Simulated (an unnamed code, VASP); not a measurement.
## HfC in VASP and in the unnamed code

INCAR

```
SYSTEM = HfC
PREC = Accurate ; ENCUT = 520
EDIFF = 1E-7 ; ISMEAR = 0
SIGMA = 0.05 ; LREAL = .False.
LASPH = .True. ; NELM = 60
ALGO = Normal ; ISIF = 2
LWAVE = .False. ; LCHARG = .False.
GGA = PE ; NBANDS = 14
```

KPOINTS

```
regular mesh
0
Gamma
  12 12 12
  0 0 0
```

POSCAR

```
HfC
1.0
    0.0000000000      2.5221072291      2.5221072291
    2.5725493737      0.0000000000      2.5221072291
    2.5725493737      2.5221072291      0.0000000000
Hf C
1 1
Direct
    0.0000000000      0.0000000000      0.0000000000
    0.2500000000      0.2500000000      0.2500000000
```

Input for the unnamed code:

```yaml
crystal:
  lattice:
    - [0.0, 2.5221072291, 2.5221072291]
    - [2.5725493737, 0.0, 2.5221072291]
    - [2.5725493737, 2.5221072291, 0.0]
  atoms:
    - { symbol: Hf, position: [0.0, 0.0, 0.0] }
    - { symbol: C, position: [0.25, 0.25, 0.25] }
basis:
  ecutwfc: 420
  ecutrho_ratio: 4
kpoints:
  mp_grid: { grid: [12, 12, 12] }
hamiltonian:
  xc: pbe
scf:
  occupations: { method: gaussian, width: 0.05 }
output:
  forces: true
  stress: true
  eigenvalues: true
```

Change from the starting cell: strain e1 = +0.02, atoms carried along.

Alike in both runs: task single point; functional PBE; k mesh 12 × 12 × 12; occupations gaussian, width 0.05 eV; no spin polarisation.

```csv
,VASP,unnamed code
version,VASP 6.6.1,unnamed code
potentials or method,"VASP PAW PBE potentials, release 64 (Hf_pv, C)","scalar-relativistic, plane waves, PAW"
plane-wave cutoff (eV),520,420
valence electrons in the cell,14,30
```

The unnamed code gave:

```
gap on the k mesh at the Fermi level (eV)                     : 0.31
least direct gap on the mesh (eV)                             : 0.31
pressure (GPa)                                                : -3.0
traceless stress, the component that is largest in VASP (GPa) : -0.51
```

What did VASP give for the same quantities?

gap on the k mesh at the Fermi level (eV): 0.31; least direct gap on the mesh (eV): 0.32; pressure (GPa): -3.4; traceless stress, the component that is largest in VASP (GPa): -0.51.

VASP's potentials hold 14 valence electrons a cell and the unnamed code's 30, so a difference there can come from the potentials and not from the codes.

Neither program's run includes spin-orbit coupling.

How long it took:

|  | VASP | unnamed code |
| --- | --- | --- |
| wall time | not given | 6.8 s |
| run on | 1 core | 2 threads |
| processor | Intel Xeon 6975P-C (Granite Rapids) | Arm Neoverse N1 |
| launch command | `mpirun -np 1 vasp_std > vasp.out` | `dft run input.yaml --threads 2 --pin off --max-ram 2662MiB --backend cpu --events-out ev --progress --plain --runs-dir out` |

Each run was timed once on a shared host, so it is rough. A run may also have computed things that aren't shown. The unnamed code was a development build. These times show the scale of the cost.
